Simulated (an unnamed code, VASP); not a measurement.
**WC in VASP and in the unnamed code**

```
W C
1.0
     2.89841    0.00000    0.00000
    -1.44921    2.51010    0.00000
     0.00000    0.00000    2.82761
W C
1 1
Cartesian
  0.0000 0.0131 0.0000
  1.4492 0.6367 1.4138
```

Change from the starting cell: mode 5 (621.9 1/cm) frozen in, largest displacement -0.200 Å.

Alike in both runs: task single point; functional PBEsol; k mesh 24 × 24 × 22; occupations gaussian, width 0.15 eV; no spin polarisation.

|  | VASP | unnamed code |
| --- | --- | --- |
| version | VASP 6.6.1 | unnamed code |
| potentials or method | VASP PAW PBE potentials, release 64 (W_sv, C) | scalar-relativistic, plane waves, PAW |
| plane-wave cutoff (eV) | 520 | 420 |
| valence electrons in the cell | 18 | 18 |

|  | VASP | unnamed code | unnamed code less VASP |
| --- | --- | --- | --- |
| gap on the k mesh at the Fermi level (eV) | none | none | - |
| pressure (GPa) | 7.6 | 6.2 | -1.31 |
| traceless stress, the component that is largest in VASP (GPa) | -10.51 | -10.16 | +0.348 |
| rms of the force components (eV/Å) | 1.638 | 1.631 | -0.0070 |

VASP's potentials were made for PBE, not for PBEsol. Atom by atom the forces differ by 0.007 eV/Å (rms over components). A gap of «none» marks a metal or a gap that the smearing closes.

Spin-orbit coupling is off throughout.

Time and hardware:

- unnamed code: 29 s of wall time on 2 threads of an Intel Xeon Platinum 8259CL (Skylake/Cascade Lake), started by `dft run input.yaml --threads 2 --pin off --max-ram 5120MiB --backend cpu --events-out ev --progress --plain --runs-dir out`.

Each run was timed once on a shared host, so it is rough. A run may also have computed things that aren't shown. The unnamed code was a development build. These times show the scale of the cost.
